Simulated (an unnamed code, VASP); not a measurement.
# One calculation of SiNi, two programs

INCAR

```
SYSTEM = SiNi
ALGO = Normal ; EDIFF = 1E-6
ENCUT = 690 ; GGA = PE
GGA_COMPAT = .False. ; ISIF = 2
ISMEAR = -1 ; LASPH = .True.
LCHARG = .False. ; LREAL = .False.
LWAVE = .False. ; NBANDS = 30
NELM = 120 ; PREC = Accurate
SIGMA = 0.1
```

The input KPOINTS:

```
k-points
0
Gamma
  11 11 6
  0 0 0
```

The input POSCAR:

```
SiNi
1.0
    3.5105800464      0.0000000000      0.0000000000
   -1.7552900232      3.0402515022      0.0000000000
    0.0000000000      0.0000000000      4.8231365934
Ni Si
2 2
Direct
    0.0000000000      0.0000000000      0.0000000000
    0.0000000000      0.0000000000      0.5000000000
    0.3333333333      0.6666666667      0.2500000000
    0.6666666667      0.3333333333      0.7500000000
```

Input for the unnamed code:

```yaml
crystal:
  lattice:
    - [3.5105800464, 0.0, 0.0]
    - [-1.7552900232, 3.0402515022, 0.0]
    - [0.0, 0.0, 4.8231365934]
  atoms:
    - { symbol: Ni, position: [0.0, 0.0, 0.0] }
    - { symbol: Ni, position: [0.0, 0.0, 0.5] }
    - { symbol: Si, position: [0.3333333333, 0.6666666667, 0.25] }
    - { symbol: Si, position: [0.6666666667, 0.3333333333, 0.75] }
kpoints:
  mp_grid: { grid: [11, 11, 6] }
  band_path:
    path:
      - [0.0, 0.0, 0.0]
      - [0.5, 0.0, 0.0]
      - [0.3333333333, 0.3333333333, 0.0]
      - [0.0, 0.0, 0.0]
      - [0.0, 0.0, 0.5]
      - [0.5, 0.0, 0.5]
      - [0.3333333333, 0.3333333333, 0.5]
      - [0.0, 0.0, 0.5]
      - [0.5, 0.0, 0.5]
    npoints: 8
scf:
  occupations: { method: fermi_dirac, width: 0.1 }
hamiltonian:
  xc: pbe
  pseudopotentials: { kind: paw }
output:
  forces: true
  stress: true
  eigenvalues: true
  populations: true
  dos: { projected: true, de: 0.2, e_range: [-14, 8] }
```

Change from the starting cell: volume scaled by 1, PAW files.

Alike in both runs: task single point; functional PBE; k mesh 11 × 11 × 6; occupations fermi-dirac, width 0.1 eV; no spin polarisation.

|  | VASP | unnamed code |
| --- | --- | --- |
| version | VASP 6.6.1 | unnamed code |
| potentials or method | VASP PAW PBE potentials, release 64 (Ni_sv_GW, Si) | PAW with the unnamed code's default frozen-core files, scalar-relativistic |
| plane-wave cutoff (eV) | 690 | 420 |
| valence electrons in the cell | 44 | 44 |

|  | VASP | unnamed code | unnamed code less VASP |
| --- | --- | --- | --- |
| pressure (GPa) | -0.5 | 0.0 | +0.53 |

How long it took:

- unnamed code: 3.9 s of wall time on 1 thread of an Intel Xeon 6975P-C (Granite Rapids), started by `dft run input.yaml --threads 1 --pin off --max-ram 3072MiB --backend cpu --events-out ev --progress --plain --runs-dir out`.

Each run was timed once on a host shared with other jobs, which can slow it. A run may also have computed things that aren't shown. The unnamed code was a development build. These times show the scale of the cost.
